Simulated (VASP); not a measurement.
# KI (Fm-3m) in VASP: a series of runs

KI is run at these levels: PBE-based screened hybrid with 5 % exact exchange, PBE-based screened hybrid with 30 % exact exchange; tasks: single point.

Everything below comes from runs of VASP 6.6.1. Logs are shortened: lines on timing, memory, paths and dates and some standing lists are left out, and cuts for length are marked.

## 1. The cell of the first run

Symmetry: Fm-3m, No. 225, cubic system. The conventional cell has a = 7.089 Å, b = 7.089 Å, c = 7.089 Å, α = 90.00°, β = 90.00°, γ = 90.00°. Within 4.7 Å of K (site symmetry m-3m) lie 6 I at 3.54 Å. I (site symmetry m-3m) has 6 K at 3.54 Å within 4.7 Å.

## 2. Single point, PBE-based screened hybrid with 5 % exact exchange

Input file POSCAR:

```
KI
1.0
    0.0000000000      3.5442850250      3.5442850250
    3.5442850250      0.0000000000      3.5442850250
    3.5442850250      3.5442850250      0.0000000000
K I
1 1
Direct
    0.0000000000      0.0000000000      0.0000000000
    0.5000000000      0.5000000000      0.5000000000
```

Input file INCAR.step1:

```
PREC = Accurate ; ENCUT = 520
EDIFF = 1E-5 ; ISMEAR = 0
SIGMA = 0.01 ; LREAL = F
LASPH = T ; NELM = 60
ALGO = Normal ; ISIF = 2
LWAVE = T ; LCHARG = F
GGA = PE ; NBANDS = 15
```

Input file INCAR.step2:

```
PREC = Accurate ; ENCUT = 520
EDIFF = 1E-6 ; ISMEAR = 0
SIGMA = 0.01 ; LREAL = F
LASPH = T ; NELM = 60
ALGO = Normal ; ISIF = 2
LWAVE = F ; LCHARG = F
GGA = PE ; LHFCALC = T
AEXX = 0.05 ; HFSCREEN = 0.3
PRECFOCK = Normal ; ISTART = 1
NBANDS = 15
```

Input file KPOINTS:

```
Automatic mesh
0
Gamma
  4 4 4
```

Potentials or basis: VASP PAW PBE potentials, release 64 (K_sv, I).

The run is started by

```sh
$ cat potpaw_PBE.64/K_sv/POTCAR potpaw_PBE.64/I/POTCAR > POTCAR
$ cp INCAR.step1 INCAR
$ mpirun -np 1 vasp_std > vasp.out
$ cp INCAR.step2 INCAR
$ mpirun -np 1 vasp_std > vasp.out
```

OUTCAR:

```text
PREC = Accurate
   ENCUT = 520
   EDIFF = 1E-6
   ISMEAR = 0
   LREAL = F
   LASPH = T
   NELM = 60
   ISIF = 2
   GGA = PE
   LHFCALC = T
   AEXX = 0.05
   HFSCREEN = 0.3
   PRECFOCK = Normal
   ISTART = 1

 ion  position               nearest neighbor table
   1  0.000  0.000  0.000-   2 3.54   2 3.54   2 3.54   2 3.54   2 3.54   2 3.54
   2  0.500  0.500  0.500-   1 3.54   1 3.54   1 3.54   1 3.54   1 3.54   1 3.54

  LATTYP: Found a face centered cubic cell.
 ALAT       =     7.0885700500

  Lattice vectors:

 A1 = (   0.0000000000,   3.5442850250,   3.5442850250)
 A2 = (   3.5442850250,   0.0000000000,   3.5442850250)
 A3 = (   3.5442850250,   3.5442850250,   0.0000000000)

Analysis of symmetry for initial positions (statically):
=====================================================================
 Subroutine PRICEL returns:
 Original cell was already a primitive cell.

 Routine SETGRP: Setting up the symmetry group for a
 face centered cubic supercell.

 Subroutine GETGRP returns: Found 48 space group operations
 (whereof 48 operations were pure point group operations)
 out of a pool of 48 trial point group operations.

The static configuration has the point symmetry O_h .

Analysis of symmetry for dynamics (positions and initial velocities):
=====================================================================
 Subroutine PRICEL returns:
 Original cell was already a primitive cell.

 Routine SETGRP: Setting up the symmetry group for a
 face centered cubic supercell.

 Subroutine GETGRP returns: Found 48 space group operations
 (whereof 48 operations were pure point group operations)
 out of a pool of 48 trial point group operations.

The dynamic configuration has the point symmetry O_h .

 Subroutine INISYM returns: Found 48 space group operations
 (whereof 48 operations are pure point group operations),
 and found     1 'primitive' translations

----------------------------------------------------------------------------------------

                                     Primitive cell

  volume of cell :      89.0463

  direct lattice vectors                    reciprocal lattice vectors
     0.000000000  3.544285025  3.544285025    -0.141072176  0.141072176  0.141072176
     3.544285025  0.000000000  3.544285025     0.141072176 -0.141072176  0.141072176
     3.544285025  3.544285025  0.000000000     0.141072176  0.141072176 -0.141072176

  length of vectors
     5.012375951  5.012375951  5.012375951     0.244344176  0.244344176  0.244344176

  position of ions in fractional coordinates (direct lattice)
     0.000000000  0.000000000  0.000000000
     0.500000000  0.500000000  0.500000000

  ion indices of the primitive-cell ions
   primitive index   ion index
                 1           1
                 2           2

----------------------------------------------------------------------------------------

 KPOINTS: Automatic mesh

Automatic generation of k-mesh.
 Grid dimensions read from file:
 generate k-points for:    4    4    4

 Generating k-lattice:

  Cartesian coordinates                     Fractional coordinates (reciprocal lattice)
    -0.035268044  0.035268044  0.035268044     0.250000000  0.000000000  0.000000000
     0.035268044 -0.035268044  0.035268044     0.000000000  0.250000000  0.000000000
     0.035268044  0.035268044 -0.035268044     0.000000000  0.000000000  0.250000000

  Length of vectors
     0.061086044  0.061086044  0.061086044

  Shift w.r.t. Gamma in fractional coordinates (k-lattice)
     0.000000000  0.000000000  0.000000000

 Subroutine IBZKPT returns following result:
 ===========================================

 Found      8 irreducible k-points:

 Following reciprocal coordinates:
            Coordinates               Weight
  0.000000  0.000000  0.000000      1.000000
  0.250000  0.000000  0.000000      8.000000
  0.500000  0.000000  0.000000      4.000000
  0.250000  0.250000  0.000000      6.000000
  0.500000  0.250000  0.000000     24.000000
 -0.250000  0.250000  0.000000     12.000000
  0.500000  0.500000  0.000000      3.000000
 -0.250000  0.500000  0.250000      6.000000
   k-points           NKPTS =      8   k-points in BZ     NKDIM =     64   number of bands    NBANDS=     15
   number of dos      NEDOS =    301   number of ions     NIONS =      2
   total plane-waves  NPLWV =  64000
   dimension x,y,z NGX =    40 NGY =   40 NGZ =   40
   dimension x,y,z NGXF=    80 NGYF=   80 NGZF=   80
   ions per type =               1   1
   NGX,Y,Z   is equivalent  to a cutoff of  13.27, 13.27, 13.27 a.u.
   NGXF,Y,Z  is equivalent  to a cutoff of  26.53, 26.53, 26.53 a.u.
 SYSTEM =  unknown system
   PREC   = accura    normal or accurate (medium, high low for compatibility)
   ISTART =      1    job   : 0-new  1-cont  2-samecut
   ICHARG =      0    charge: 1-file 2-atom 10-const
   ISPIN  =      1    spin polarized calculation?
   LNONCOLLINEAR =      F non collinear calculations
   LSORBIT =      F    spin-orbit coupling
   LASPH  =      T    aspherical Exc in radial PAW
   ENCUT  =  520.0 eV  38.22 Ry    6.18 a.u.   9.32  9.32  9.32*2*pi/ulx,y,z
   NELM   =     60;   NELMIN=  2; NELMDL=  0     # of ELM steps
   EDIFF  = 0.1E-05   stopping-criterion for ELM
   LREAL  =      F    real-space projection
   EDIFFG = 0.1E-04   stopping-criterion for IOM
   NSW    =      0    number of steps for IOM
   IBRION =     -1    ionic relax: 0-MD 1-quasi-New 2-CG
   NFREE  =      0    steps in history (QN), initial steepest desc. (CG)
   ISIF   =      2    stress and relaxation
   ISYM   =      3    0-nonsym 1-usesym 2-fastsym
   POTIM  = 0.5000    time-step for ionic-motion
   TEBEG  =    0.0;   TEEND  =   0.0 temperature during run
   PSTRESS=    0.0 pullay stress
   NELECT =      16.0000    total number of electrons
   NUPDOWN=      -1.0000    fix difference up-down
   EMIN   =  10.00;   EMAX   =-10.00  energy-range for DOS
   EFERMI =   0.00;   METHOD = LEGACY
   ISMEAR =     0;   SIGMA  =   0.01  broadening in eV -4-tet -1-fermi 0-gaus
   EFERMI_NEDOS =   21; number of points for ismear=-14 and -15
   IALGO  =     38    algorithm
   IMIX   =      1    mixing-type and parameters
     AMIX     =   0.40;   BMIX     =  1.00
     AMIX_MAG =   1.60;   BMIX_MAG =  1.00
  volume/ion in A,a.u.               =      44.52       300.46
  Fermi-wavevector in a.u.,A,eV,Ry     =   0.923796  1.745722 11.611205  0.853399
  Thomas-Fermi vector in A             =   2.049472
   LORBIT       =      0    0 simple, 1 ext, 2 COOP (PROOUT), +10 PAW based schemes
   GGA     = PE    functional components
   LHFCALC =     T    Hartree Fock is set to
   PRECFOCK=normal    Normal, Fast or Accurate (Low or Medium for compatibility)
   ENCUT4O =  -1.0   cutoff for four orbital integrals eV
   NKREDX  =     1    reduce k-point grid by
   NKREDY  =     1    reduce k-point grid by
   NKREDZ  =     1    reduce k-point grid by
   AEXX    =    0.0500 exact exchange contribution
   HFSCREEN=    0.3000 screening length (either q_TF or 0.3 A-1)
   HFSCREENC=   0.3000 screening length for correlation (either q_TF or 0.3 A-1)
   ENCUTFOCK=  -1.0 apply spherical cutoff to Coloumb kernel
   IVDW    =     0    specifies the selected vdW correction
   LEPSILON=     F    determine dielectric tensor
   LRPA    =     F    only Hartree local field effects (RPA)
 non-spin polarized calculation
 Gauss-broadening in eV      SIGMA  =   0.01
  energy-cutoff  :      520.00
  volume of cell :       89.05
 maximum number of plane-waves:      2421
 NGX is ok and might be reduce to    40

 number of electron      15.9999999 magnetization

 Free energy of the ion-electron system (eV)
  ---------------------------------------------------
  ext. energy  EPLUGINS =         0.00000000
  ---------------------------------------------------
  free energy    TOTEN  =        -5.68903275 eV

  energy without entropy =       -5.68903275  energy(sigma->0) =       -5.68903275

 E-fermi :  -0.5353     XC(G=0):  -6.9404

 val. band max:       -0.5832309021   @ k =   0.0000   0.0000   0.0000
 cond. band min:       3.5101523682   @ k =   0.0000   0.0000   0.0000
 fundamental gap:      4.0933832703
 Fermi energy:        -0.5353440991

 k-point     1 :       0.0000    0.0000    0.0000
  band No.  band energies     occupation
      1     -29.5562      2.00000
      2     -12.7754      2.00000
      3     -12.7754      2.00000
      4     -12.7754      2.00000
      5     -11.2378      2.00000
      6      -0.5832      2.00000
      7      -0.5832      2.00000
      8      -0.5832      2.00000
      9       3.5102      0.00000
     10       6.0978      0.00000
     11       6.0978      0.00000
     12       6.0978      0.00000
     13       6.8301      0.00000
     14       6.8301      0.00000
     15       9.3520      0.00000

 k-point     2 :       0.2500    0.0000    0.0000
  band No.  band energies     occupation
      1     -29.5552      2.00000
      2     -12.8502      2.00000
      3     -12.7764      2.00000
      4     -12.7764      2.00000
      5     -11.0988      2.00000
      6      -1.3325      2.00000
      7      -0.7555      2.00000
      8      -0.7555      2.00000
      9       4.6043      0.00000
     10       6.1517      0.00000
     11       6.7065      0.00000
     12       6.7065      0.00000
     13       7.5198      0.00000
     14       7.5198      0.00000
     15       9.8966      0.00000

 k-point     3 :       0.5000    0.0000    0.0000
  band No.  band energies     occupation
      1     -29.5542      2.00000
      2     -12.9157      2.00000
      3     -12.7775      2.00000
      4     -12.7775      2.00000
      5     -10.9666      2.00000
      6      -1.8898      2.00000
      7      -0.9124      2.00000
      8      -0.9124      2.00000
      9       5.0781      0.00000
     10       7.2902      0.00000
     11       7.7101      0.00000
     12       7.7101      0.00000
     13       8.3366      0.00000
     14       8.3366      0.00000
     15       8.8974      0.00000

 k-point     4 :       0.2500    0.2500    0.0000
  band No.  band energies     occupation
      1     -29.5549      2.00000
      2     -12.8299      2.00000
      3     -12.7841      2.00000
      4     -12.7841      2.00000
      5     -11.1081      2.00000
      6      -1.3550      2.00000
      7      -0.7870      2.00000
      8      -0.7870      2.00000
      9       4.8411      0.00000
     10       5.1150      0.00000
     11       7.2209      0.00000
     12       7.4918      0.00000
     13       7.4918      0.00000
     14       7.6745      0.00000
     15       9.7970      0.00000

 k-point     5 :       0.5000    0.2500    0.0000
  band No.  band energies     occupation
      1     -29.5539      2.00000
      2     -12.8612      2.00000
      3     -12.7933      2.00000
      4     -12.7852      2.00000
      5     -11.0286      2.00000
      6      -1.6045      2.00000
      7      -1.1192      2.00000
      8      -0.9310      2.00000
      9       5.2401      0.00000
     10       6.2682      0.00000
     11       6.8943      0.00000
     12       7.8567      0.00000
     13       8.3425      0.00000
     14       8.7184      0.00000
     15       9.4242      0.00000

 k-point     6 :      -0.2500    0.2500    0.0000
  band No.  band energies     occupation
      1     -29.5542      2.00000
      2     -12.8725      2.00000
      3     -12.7948      2.00000
      4     -12.7776      2.00000
      5     -11.0188      2.00000
      6      -1.5972      2.00000
      7      -1.0785      2.00000
      8      -0.9030      2.00000
      9       5.7105      0.00000
     10       6.1038      0.00000
     11       6.7793      0.00000
     12       7.3272      0.00000
     13       8.2200      0.00000
     14       8.5031      0.00000
     15       9.3708      0.00000

 k-point     7 :       0.5000    0.5000    0.0000
  band No.  band energies     occupation
      1     -29.5536      2.00000
      2     -12.8188      2.00000
      3     -12.7930      2.00000
      4     -12.7930      2.00000
      5     -11.0942      2.00000
      6      -1.5754      2.00000
      7      -0.9485      2.00000
      8      -0.9485      2.00000
      9       4.5228      0.00000
     10       5.3254      0.00000
     11       7.7255      0.00000
     12       8.3368      0.00000
     13       8.3484      0.00000
     14       9.2665      0.00000
     15       9.2665      0.00000

 k-point     8 :      -0.2500    0.5000    0.2500
  band No.  band energies     occupation
      1     -29.5536      2.00000
      2     -12.8234      2.00000
      3     -12.8058      2.00000
      4     -12.8058      2.00000
      5     -11.0381      2.00000
      6      -1.3055      2.00000
      7      -1.3055      2.00000
      8      -1.1744      2.00000
      9       6.0449      0.00000
     10       6.0449      0.00000
     11       6.2009      0.00000
     12       7.7724      0.00000
     13       8.4230      0.00000
     14       9.3006      0.00000
     15       9.6568      0.00000

------------------------ aborting loop because EDIFF is reached ----------------------------------------

  FORCE on cell =-STRESS in cart. coord.  units (eV):
  Direction    XX          YY          ZZ          XY          YZ          ZX
  --------------------------------------------------------------------------------------
  -------------------------------------------------------------------------------------
  Total        0.2519597      0.2519597      0.2519597      0.0000000      0.0000000      0.0000000
  in kB        4.5334185      4.5334185      4.5334185      0.0000000      0.0000000      0.0000000
  external PRESSURE =       4.5334185 kB  Pullay stress =       0.0000000 kB

 VOLUME and BASIS-vectors are now :
 -----------------------------------------------------------------------------
  energy-cutoff  :      520.00
  volume of cell :       89.05
      direct lattice vectors                 reciprocal lattice vectors
     0.000000000  3.544285025  3.544285025    -0.141072176  0.141072176  0.141072176
     3.544285025  0.000000000  3.544285025     0.141072176 -0.141072176  0.141072176
     3.544285025  3.544285025  0.000000000     0.141072176  0.141072176 -0.141072176

 POSITION                                       TOTAL-FORCE (eV/Angst)
 -----------------------------------------------------------------------------------
      0.00000      0.00000      0.00000         0.000000     -0.000000     -0.000000
      3.54429      3.54429      3.54429        -0.000000      0.000000      0.000000
 -----------------------------------------------------------------------------------
    total drift:                               -0.000000     -0.000000     -0.000000

  FREE ENERGIE OF THE ION-ELECTRON SYSTEM (eV)
  ---------------------------------------------------
  free  energy   TOTEN  =        -5.6890327548 eV

  energy  without entropy=       -5.6890327548  energy(sigma->0) =       -5.68903275
```

It took 6.1 min on 1 thread of Intel Xeon Platinum 8259CL at 2.50GHz (Skylake/Cascade Lake), shared host; peak memory 0.35 GiB.

What came out:

* Free energy: -5.6890 eV
* Pressure: 0.5 GPa
* Band gap on the k mesh: 4.09 eV

Caveat: the PAW data sets were made with another functional, which shifts forces and pressure a little; spin-orbit coupling is left out, which moves the levels of the heavy elements.

## 3. Single point, PBE-based screened hybrid with 30 % exact exchange

POSCAR is that of step 2.

Input file INCAR.step1:

```
SYSTEM = KI
PREC = Accurate
ENCUT = 520
EDIFF = 1E-5
ISMEAR = 0
SIGMA = 0.01
LREAL = .FALSE.
LASPH = .TRUE.
NELM = 100
ALGO = Normal
ISIF = 2
LWAVE = .TRUE.
GGA = PE
NBANDS = 15
```

Input file INCAR.step2:

```
SYSTEM = KI
PREC = Accurate
ENCUT = 520
EDIFF = 1E-7
ISMEAR = 0
SIGMA = 0.01
LREAL = .FALSE.
LASPH = .TRUE.
NELM = 100
ALGO = Normal
ISIF = 2
LWAVE = .FALSE.
LCHARG = .TRUE.
GGA = PE
LHFCALC = .TRUE.
AEXX = 0.3
HFSCREEN = 0.1
PRECFOCK = Normal
LELF = .TRUE.
LVHAR = .TRUE.
ISTART = 1
NBANDS = 15
```

Input file KPOINTS:

```
regular mesh
0
G
  4 4 4
  0 0 0
```

Potentials or basis: VASP PAW PBE potentials, release 64 (K_sv, I).

The run is started by

```sh
$ cat potpaw_PBE.64/K_sv/POTCAR potpaw_PBE.64/I/POTCAR > POTCAR
$ cp INCAR.step1 INCAR
$ mpirun -np 1 vasp_std > vasp.out
$ cp INCAR.step2 INCAR
$ mpirun -np 1 vasp_std > vasp.out
```

It took 11 min on 1 thread of Intel Xeon Platinum 8259CL at 2.50GHz (Skylake/Cascade Lake), shared host; peak memory 0.35 GiB.

It converged, with:

- Free energy: -6.8729 eV
- Pressure: 0.2 GPa
- Band gap on the k mesh: 5.53 eV

Levels at points of the mesh, in eV from the valence-band top:
| k point | band 4 | band 5 | band 6 | band 7 | band 8 | band 9 | band 10 | band 11 | band 12 | band 13 |
| --- | --- | --- | --- | --- | --- | --- | --- | --- | --- | --- |
| (0.00, 0.00, 0.00) | -13.20 | -11.59 | 0.00 | 0.00 | 0.00 | 5.53 | 8.31 | 8.31 | 8.31 | 9.17 |
| (0.50, 0.00, 0.00) | -13.20 | -11.28 | -1.41 | -0.35 | -0.35 | 7.08 | 9.55 | 9.88 | 9.88 | 10.84 |
| (0.50, 0.50, 0.00) | -13.22 | -11.42 | -1.09 | -0.40 | -0.40 | 6.57 | 7.46 | 10.19 | 10.51 | 10.89 |

Caveat: the PAW data sets were made with another functional, which shifts forces and pressure a little; spin-orbit coupling is left out, which moves the levels of the heavy elements.
